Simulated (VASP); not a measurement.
# SnS2 (P-3m1) in VASP: further runs

SnS2 is run at these levels: LDA, PBE, PBEsol; tasks: single point.

All numbers are computed with VASP 6.6.1; they aren't measurements. Logs are shortened: lines on timing, memory, paths and dates and some standing lists are left out, and cuts for length are marked.

**1. The cell of the first run**

It takes space group P-3m1 (No. 164, trigonal). Conventional cell: a = 3.639 Å, b = 3.639 Å, c = 5.868 Å, α = 90.00°, β = 90.00°, γ = 120.00°. Sn (site symmetry -3m) has 6 S at 2.56 Å within 3.4 Å. S (site symmetry 3m) has 3 Sn at 2.56 Å within 3.4 Å.

**2. Single point, LDA**

Contents of INCAR:

```
SYSTEM = SnS2
PREC = Accurate ; ENCUT = 500
EDIFF = 1E-6 ; ISMEAR = -1
SIGMA = 0.01 ; LREAL = .FALSE.
LASPH = .TRUE. ; NELM = 120
ALGO = Normal ; ISIF = 2
LWAVE = .FALSE. ; LCHARG = .TRUE.
GGA = CA ; LELF = .TRUE.
LVHAR = .TRUE. ; NBANDS = 20
GGA_COMPAT = .FALSE.
```

Contents of KPOINTS:

```
regular mesh
0
G
  6 6 4
  0 0 0
```

Contents of POSCAR:

```
SnS2
1.0
    3.6390000000      0.0000000000      0.0000000000
   -1.8195000000      3.1514664400      0.0000000000
    0.0000000000      0.0000000000      5.8680000000
Sn S
1 2
Direct
    0.0000000000      0.0000000000      0.0000000000
    0.3333333333      0.6666666667      0.2500000000
    0.6666666667      0.3333333333      0.7500000000
```

Potentials or basis: VASP PAW LDA potentials, release 64 (Sn_d, S).

The run is started by

```console
> cat potpaw_LDA.64/Sn_d/POTCAR potpaw_LDA.64/S/POTCAR > POTCAR
> mpirun -np 1 vasp_std > vasp.out
```

OUTCAR:

```text
SYSTEM = SnS2
   PREC = Accurate
   ENCUT = 500
   EDIFF = 1E-6
   ISMEAR = -1
   LREAL = .FALSE.
   LASPH = .TRUE.
   NELM = 120
   ISIF = 2
   GGA = CA

 ion  position               nearest neighbor table
   1  0.000  0.000  0.000-   2 2.56   3 2.56   3 2.56   2 2.56   3 2.56   2 2.56
   2  0.333  0.667  0.250-   1 2.56   1 2.56   1 2.56
   3  0.667  0.333  0.750-   1 2.56   1 2.56   1 2.56

  LATTYP: Found a hexagonal cell.
 ALAT       =     3.6390000000
 C/A-ratio  =     1.6125309151

  Lattice vectors:

 A1 = (   3.6390000000,   0.0000000000,   0.0000000000)
 A2 = (  -1.8195000000,   3.1514664400,   0.0000000000)
 A3 = (   0.0000000000,   0.0000000000,   5.8680000000)

Analysis of symmetry for initial positions (statically):
=====================================================================
 Subroutine PRICEL returns:
 Original cell was already a primitive cell.

 Routine SETGRP: Setting up the symmetry group for a
 hexagonal supercell.

 Subroutine GETGRP returns: Found 12 space group operations
 (whereof 12 operations were pure point group operations)
 out of a pool of 24 trial point group operations.

The static configuration has the point symmetry D_3d.

Analysis of symmetry for dynamics (positions and initial velocities):
=====================================================================
 Subroutine PRICEL returns:
 Original cell was already a primitive cell.

 Routine SETGRP: Setting up the symmetry group for a
 hexagonal supercell.

 Subroutine GETGRP returns: Found 12 space group operations
 (whereof 12 operations were pure point group operations)
 out of a pool of 24 trial point group operations.

The dynamic configuration has the point symmetry D_3d.

 Subroutine INISYM returns: Found 12 space group operations
 (whereof 12 operations are pure point group operations),
 and found     1 'primitive' translations

----------------------------------------------------------------------------------------

                                     Primitive cell

  volume of cell :      67.2953

  direct lattice vectors                    reciprocal lattice vectors
     3.639000000  0.000000000  0.000000000     0.274800769  0.158656298  0.000000000
    -1.819500000  3.151466440  0.000000000     0.000000000  0.317312597  0.000000000
     0.000000000  0.000000000  5.868000000     0.000000000  0.000000000  0.170415815

  length of vectors
     3.639000000  3.638999996  5.868000000     0.317312597  0.317312597  0.170415815

  position of ions in fractional coordinates (direct lattice)
     0.000000000  0.000000000  0.000000000
     0.333333333  0.666666667  0.250000000
     0.666666667  0.333333333  0.750000000

  ion indices of the primitive-cell ions
   primitive index   ion index
                 1           1
                 2           2
                 3           3

----------------------------------------------------------------------------------------

 KPOINTS: regular mesh

Automatic generation of k-mesh.
 Grid dimensions read from file:
 generate k-points for:    6    6    4

 Generating k-lattice:

  Cartesian coordinates                     Fractional coordinates (reciprocal lattice)
     0.045800128  0.026442716  0.000000000     0.166666667  0.000000000  0.000000000
     0.000000000  0.052885433  0.000000000     0.000000000  0.166666667  0.000000000
     0.000000000  0.000000000  0.042603954     0.000000000  0.000000000  0.250000000

  Length of vectors
     0.052885433  0.052885433  0.042603954

  Shift w.r.t. Gamma in fractional coordinates (k-lattice)
     0.000000000  0.000000000  0.000000000

 Subroutine IBZKPT returns following result:
 ===========================================

 Found     24 irreducible k-points:

 Following reciprocal coordinates:
            Coordinates               Weight
  0.000000  0.000000  0.000000      1.000000
  0.166667 -0.000000  0.000000      6.000000
  0.333333 -0.000000  0.000000      6.000000
  0.500000 -0.000000  0.000000      3.000000
  0.166667  0.166667  0.000000      6.000000
  0.333333  0.166667  0.000000     12.000000
[... 16 lines left out ...]
  0.333333  0.166667  0.500000     12.000000
  0.333333  0.333333  0.500000      2.000000
   k-points           NKPTS =     24   k-points in BZ     NKDIM =     24   number of bands    NBANDS=     20
   number of dos      NEDOS =    301   number of ions     NIONS =      3
   total plane-waves  NPLWV =  37632
   dimension x,y,z NGX =    28 NGY =   28 NGZ =   48
   dimension x,y,z NGXF=    56 NGYF=   56 NGZF=   96
   ions per type =               1   2
   NGX,Y,Z   is equivalent  to a cutoff of  12.79, 12.79, 13.60 a.u.
   NGXF,Y,Z  is equivalent  to a cutoff of  25.58, 25.58, 27.20 a.u.
 SYSTEM =  SnS2
   PREC   = accura    normal or accurate (medium, high low for compatibility)
   ISTART =      0    job   : 0-new  1-cont  2-samecut
   ICHARG =      2    charge: 1-file 2-atom 10-const
   ISPIN  =      1    spin polarized calculation?
   LNONCOLLINEAR =      F non collinear calculations
   LSORBIT =      F    spin-orbit coupling
   LASPH  =      T    aspherical Exc in radial PAW
   ENCUT  =  500.0 eV  36.75 Ry    6.06 a.u.   6.63  6.63 10.70*2*pi/ulx,y,z
   NELM   =    120;   NELMIN=  2; NELMDL= -5     # of ELM steps
   EDIFF  = 0.1E-05   stopping-criterion for ELM
   LREAL  =      F    real-space projection
   EDIFFG = 0.1E-04   stopping-criterion for IOM
   NSW    =      0    number of steps for IOM
   IBRION =     -1    ionic relax: 0-MD 1-quasi-New 2-CG
   NFREE  =      0    steps in history (QN), initial steepest desc. (CG)
   ISIF   =      2    stress and relaxation
   ISYM   =      2    0-nonsym 1-usesym 2-fastsym
   POTIM  = 0.5000    time-step for ionic-motion
   TEBEG  =    0.0;   TEEND  =   0.0 temperature during run
   PSTRESS=    0.0 pullay stress
   NELECT =      26.0000    total number of electrons
   NUPDOWN=      -1.0000    fix difference up-down
   EMIN   =  10.00;   EMAX   =-10.00  energy-range for DOS
   EFERMI =   0.00;   METHOD = LEGACY
   ISMEAR =    -1;   SIGMA  =   0.01  broadening in eV -4-tet -1-fermi 0-gaus
   EFERMI_NEDOS =   21; number of points for ismear=-14 and -15
   IALGO  =     38    algorithm
   IMIX   =      4    mixing-type and parameters
     AMIX     =   0.40;   BMIX     =  1.00
     AMIX_MAG =   1.60;   BMIX_MAG =  1.00
  volume/ion in A,a.u.               =      22.43       151.38
  Fermi-wavevector in a.u.,A,eV,Ry     =   1.192352  2.253218 19.343434  1.421702
  Thomas-Fermi vector in A             =   2.328392
   LORBIT       =      0    0 simple, 1 ext, 2 COOP (PROOUT), +10 PAW based schemes
   GGA     = CA    functional components
   LHFCALC =     F    Hartree Fock is set to
   AEXX    =    0.0000 exact exchange contribution
   IVDW    =     0    specifies the selected vdW correction
   LEPSILON=     F    determine dielectric tensor
   LRPA    =     F    only Hartree local field effects (RPA)
 non-spin polarized calculation
  energy-cutoff  :      500.00
  volume of cell :       67.30
 maximum number of plane-waves:      1737
 NGX is ok and might be reduce to    28

 number of electron      26.0000007 magnetization

 Free energy of the ion-electron system (eV)
  ---------------------------------------------------
  ext. energy  EPLUGINS =         0.00000000
  ---------------------------------------------------
  free energy    TOTEN  =       -15.06039249 eV

  energy without entropy =      -15.06039249  energy(sigma->0) =      -15.06039249

 E-fermi :   4.9255     XC(G=0): -10.0266

 val. band max:        4.6525611561   @ k =   0.0000   0.0000   0.0000
 cond. band min:       5.9616364978   @ k =   0.5000  -0.0000   0.2500
 fundamental gap:      1.3090753417
 Fermi energy:         4.9254933428

 k-point     1 :       0.0000    0.0000    0.0000
  band No.  band energies     occupation
      1     -16.2494      2.00000
      2     -16.2494      2.00000
      3     -16.2001      2.00000
      4     -16.1717      2.00000
      5     -16.1717      2.00000
      6      -9.2305      2.00000
[... 12 lines left out ...]
     19      14.1444      0.00000
     20      14.1444      0.00000

 k-point     2 :       0.1667   -0.0000    0.0000
  band No.  band energies     occupation
      1     -16.2679      2.00000
      2     -16.2340      2.00000
      3     -16.1894      2.00000
      4     -16.1797      2.00000
      5     -16.1693      2.00000
      6      -8.9136      2.00000
[... 12 lines left out ...]
     19      13.4457      0.00000
     20      14.3955      0.00000

 k-point     3 :       0.3333   -0.0000    0.0000
  band No.  band energies     occupation
      1     -16.3107      2.00000
      2     -16.2165      2.00000
      3     -16.2042      2.00000
      4     -16.1535      2.00000
      5     -16.1506      2.00000
      6      -8.0426      2.00000
[... 12 lines left out ...]
     19      13.8073      0.00000
     20      14.8817      0.00000

 k-point     4 :       0.5000   -0.0000    0.0000
  band No.  band energies     occupation
      1     -16.3332      2.00000
      2     -16.2144      2.00000
      3     -16.2126      2.00000
      4     -16.1382      2.00000
      5     -16.1345      2.00000
      6      -7.2299      2.00000
[... 12 lines left out ...]
     19      14.8274      0.00000
     20      15.5085      0.00000

 k-point     5 :       0.1667    0.1667    0.0000
  band No.  band energies     occupation
      1     -16.2888      2.00000
      2     -16.2298      2.00000
      3     -16.1911      2.00000
      4     -16.1769      2.00000
      5     -16.1506      2.00000
      6      -8.3126      2.00000
[... 12 lines left out ...]
     19      12.0890      0.00000
     20      15.2043      0.00000

 k-point     6 :       0.3333    0.1667    0.0000
  band No.  band energies     occupation
      1     -16.3098      2.00000
      2     -16.2327      2.00000
      3     -16.1984      2.00000
      4     -16.1561      2.00000
      5     -16.1371      2.00000
      6      -7.3388      2.00000
[... 12 lines left out ...]
     19      13.4803      0.00000
     20      14.9915      0.00000

 k-point     7 :       0.3333    0.3333    0.0000
  band No.  band energies     occupation
      1     -16.2738      2.00000
      2     -16.2738      2.00000
      3     -16.1710      2.00000
      4     -16.1710      2.00000
      5     -16.1447      2.00000
      6      -6.6418      2.00000
[... 12 lines left out ...]
     19      13.4433      0.00000
     20      13.4433      0.00000
[... 277 lines left out ...]
 k-point    20 :       0.3333   -0.0000    0.5000
  band No.  band energies     occupation
      1     -16.3110      2.00000
      2     -16.2166      2.00000
      3     -16.2043      2.00000
      4     -16.1532      2.00000
      5     -16.1506      2.00000
      6      -7.8863      2.00000
[... 12 lines left out ...]
     19      14.5691      0.00000
     20      15.0187      0.00000

 k-point    21 :       0.5000   -0.0000    0.5000
  band No.  band energies     occupation
      1     -16.3336      2.00000
      2     -16.2144      2.00000
      3     -16.2128      2.00000
      4     -16.1380      2.00000
      5     -16.1345      2.00000
      6      -7.1233      2.00000
[... 12 lines left out ...]
     19      15.0919      0.00000
     20      16.0283      0.00000

 k-point    22 :       0.1667    0.1667    0.5000
  band No.  band energies     occupation
      1     -16.2890      2.00000
      2     -16.2298      2.00000
      3     -16.1912      2.00000
      4     -16.1767      2.00000
      5     -16.1505      2.00000
      6      -8.1482      2.00000
[... 12 lines left out ...]
     19      13.1987      0.00000
     20      14.2213      0.00000

 k-point    23 :       0.3333    0.1667    0.5000
  band No.  band energies     occupation
      1     -16.3102      2.00000
      2     -16.2328      2.00000
      3     -16.1985      2.00000
      4     -16.1560      2.00000
      5     -16.1370      2.00000
      6      -7.2193      2.00000
[... 12 lines left out ...]
     19      13.6255      0.00000
     20      14.7658      0.00000

 k-point    24 :       0.3333    0.3333    0.5000
  band No.  band energies     occupation
      1     -16.2740      2.00000
      2     -16.2740      2.00000
      3     -16.1710      2.00000
      4     -16.1710      2.00000
      5     -16.1445      2.00000
      6      -6.6205      2.00000
[... 12 lines left out ...]
     19      14.1557      0.00000
     20      14.1584      0.00000

------------------------ aborting loop because EDIFF is reached ----------------------------------------

  FORCE on cell =-STRESS in cart. coord.  units (eV):
  Direction    XX          YY          ZZ          XY          YZ          ZX
  --------------------------------------------------------------------------------------
  -------------------------------------------------------------------------------------
  Total       -0.2680052     -0.2680052     -0.3330765      0.0000000      0.0000000      0.0000000
  in kB       -6.3807097     -6.3807097     -7.9299357      0.0000000      0.0000000      0.0000000
  external PRESSURE =      -6.8971184 kB  Pullay stress =       0.0000000 kB

 VOLUME and BASIS-vectors are now :
 -----------------------------------------------------------------------------
  energy-cutoff  :      500.00
  volume of cell :       67.30
      direct lattice vectors                 reciprocal lattice vectors
     3.639000000  0.000000000  0.000000000     0.274800769  0.158656298  0.000000000
    -1.819500000  3.151466440  0.000000000     0.000000000  0.317312597  0.000000000
     0.000000000  0.000000000  5.868000000     0.000000000  0.000000000  0.170415815

 POSITION                                       TOTAL-FORCE (eV/Angst)
 -----------------------------------------------------------------------------------
      0.00000      0.00000      0.00000        -0.000000      0.000000      0.000000
     -0.00000      2.10098      1.46700         0.000000      0.000000     -0.005869
      1.81950      1.05049      4.40100        -0.000000     -0.000000      0.005869
 -----------------------------------------------------------------------------------
    total drift:                               -0.000000     -0.000000     -0.000000

  FREE ENERGIE OF THE ION-ELECTRON SYSTEM (eV)
  ---------------------------------------------------
  free  energy   TOTEN  =       -15.0603924922 eV

  energy  without entropy=      -15.0603924922  energy(sigma->0) =      -15.06039249
```

Run time: 21 s. Hardware: 1 thread of AMD EPYC 7R13 (Zen 3), shared host; peak memory 0.14 GiB.

Results:

| Property | Result |
| --- | --- |
| Free energy | -15.0604 eV |
| Pressure | -0.7 GPa |
| Largest force | 0.006 eV/Å |
| Band gap on the k mesh | 1.31 eV (least direct gap 1.77 eV) |

Forces on the atoms (eV/Å):
```
Sn   0.000  0.000  0.000
S    0.000  0.000 -0.006
S    0.000  0.000  0.006
```

Stress tensor (GPa, compression positive):
```
-0.64  0.00  0.00
 0.00 -0.64  0.00
 0.00  0.00 -0.79
```

Levels at points of the mesh, in eV from the valence-band top:
```tsv
k point	band 11	band 12	band 13	band 14	band 15	band 16
(0.00, 0.00, 0.00)	-0.37	-0.37	0.00	1.77	3.46	5.29
(0.50, 0.00, 0.00)	-2.62	-1.11	-0.29	1.59	4.28	5.76
(0.00, 0.00, 0.50)	-0.76	-0.22	-0.22	3.00	3.53	5.02
(0.50, 0.00, 0.50)	-1.85	-0.77	-0.66	1.36	4.49	5.35
```

Caveat: spin-orbit coupling is left out, which moves the levels of the heavy elements.

**3. Single point, PBE**

Contents of INCAR:

```
PREC     = Accurate       # precision mode
ENCUT    = 500            # plane-wave cutoff, eV
EDIFF    = 1E-6           # SCF threshold, eV
ISMEAR   = -1             # smearing method
SIGMA    = 0.01           # smearing width, eV
LREAL    = False          # projectors in reciprocal space
LASPH    = True           # aspherical terms in the spheres
NELM     = 120            # most SCF steps
ALGO     = Normal         # electronic algorithm
ISIF     = 2              # what is computed and relaxed
LWAVE    = False          # write WAVECAR
LCHARG   = True           # write CHGCAR
GGA      = PE             # functional
LELF     = True           # ELF
LVHAR    = True         
NBANDS   = 20             # bands
GGA_COMPAT= False
```

Contents of KPOINTS:

```
regular mesh
0
Gamma
  6 6 4
```

POSCAR is that of step 2.

Potentials or basis: VASP PAW PBE potentials, release 64 (Sn_d, S).

The run is started by

```console
> cat potpaw_PBE.64/Sn_d/POTCAR potpaw_PBE.64/S/POTCAR > POTCAR
> mpirun -np 1 vasp_std > vasp.out
```

Wall time 24 s (1 thread of AMD EPYC 7R13 (Zen 3), shared host); peak memory 0.16 GiB.

Results (log left out):

```
Free energy            : -13.1334 eV
Pressure               : 4.2 GPa
Largest force          : 0.236 eV/Å
Band gap on the k mesh : 1.48 eV (least direct gap 1.95 eV)
```

Forces in eV/Å, atoms in the order of the input:
```
Sn   0.000  0.000  0.000
S    0.000  0.000  0.236
S    0.000  0.000 -0.236
```

Stress tensor (GPa, compression positive):
```
4.35 0.00 0.00
0.00 4.35 0.00
0.00 0.00 3.91
```

Levels at points of the mesh, in eV from the valence-band top:
```
           k point  band 11  band 12  band 13  band 14  band 15  band 16
(0.00, 0.00, 0.00)    -0.36    -0.36     0.00     2.01     3.67     5.46
(0.50, 0.00, 0.00)    -2.56    -1.04    -0.29     1.74     4.50     5.95
(0.00, 0.00, 0.50)    -0.73    -0.22    -0.22     3.16     3.75     5.20
(0.50, 0.00, 0.50)    -1.83    -0.74    -0.64     1.52     4.71     5.56
```

Caveat: the cell stands under pressure; spin-orbit coupling is left out, which moves the levels of the heavy elements; this functional lacks dispersion, which binds layers or chains, so the pressure and a relaxed spacing across them are unreliable. A k mesh can miss the band edges.

**4. Single point, PBEsol**

Edit INCAR of step 3 so:

```diff
@@ -11,6 +11,4 @@
 LWAVE    = False          # write WAVECAR
-LCHARG   = True           # write CHGCAR
-GGA      = PE             # functional
-LELF     = True           # ELF
-LVHAR    = True         
+LCHARG   = False          # write CHGCAR
+GGA      = PS             # functional
 NBANDS   = 20             # bands
```

Contents of KPOINTS:

```
Automatic mesh
0
Gamma
  6 6 4
```

POSCAR is that of step 3.

The run is started by

```console
> cat potpaw_PBE.64/Sn_d/POTCAR potpaw_PBE.64/S/POTCAR > POTCAR
> mpirun -np 1 vasp_std > vasp.out
```

Run time: 23 s. Hardware: 1 thread of AMD EPYC 7R13 (Zen 3), shared host; peak memory 0.16 GiB.

It converged, with:

- Free energy: -14.2595 eV
- Pressure: 1.1 GPa
- Largest force: 0.093 eV/Å
- Band gap on the k mesh: 1.39 eV (least direct gap 1.86 eV)

Forces in eV/Å, atoms in the order of the input:
```
Sn   0.000  0.000  0.000
S    0.000  0.000  0.093
S    0.000  0.000 -0.093
```

Levels at points of the mesh, in eV from the valence-band top:
```tsv
k point	band 10	band 11	band 12	band 13	band 14	band 15	band 16	band 17
(0.00, 0.00, 0.00)	-0.65	-0.37	-0.37	0.00	1.90	3.53	5.37	5.37
(0.50, 0.00, 0.00)	-2.81	-2.60	-1.09	-0.29	1.66	4.37	5.81	6.07
(0.00, 0.00, 0.50)	-0.74	-0.74	-0.22	-0.22	3.09	3.61	5.11	5.11
(0.50, 0.00, 0.50)	-2.44	-1.86	-0.76	-0.66	1.43	4.58	5.44	6.27
```

Caveat: the PAW data sets were made with another functional, which shifts forces and pressure a little; spin-orbit coupling is left out, which moves the levels of the heavy elements; this functional lacks dispersion, which binds layers or chains, so the pressure and a relaxed spacing across them are unreliable. A k mesh can miss the band edges.

**5. Overview**

| level | potentials or basis | gap on the mesh (eV) | pressure (GPa) | largest force (eV/Å) |
| --- | --- | --- | --- | --- |
| LDA | VASP PAW LDA potentials, release 64 (Sn_d, S) | 1.31 | -0.7 | 0.01 |
| PBE | VASP PAW PBE potentials, release 64 (Sn_d, S) | 1.48 | 4.2 | 0.24 |
| PBEsol | VASP PAW PBE potentials, release 64 (Sn_d, S) | 1.39 | 1.1 | 0.09 |

Alike in all rows: task single point; no spin polarisation; cell as given; k mesh 6 × 6 × 4; cutoff (eV) 500; smearing fermi-dirac 0.01 eV.

Caveats: spin-orbit coupling is left out, which moves the levels of the heavy elements; this functional lacks dispersion, which binds layers or chains, so the pressure and a relaxed spacing across them are unreliable (at least some runs); the cell stands under pressure (at least some runs); the PAW data sets were made with another functional, which shifts forces and pressure a little (at least some runs).

Total energies depend on the potentials used, so only differences within one code and one set of settings carry meaning.
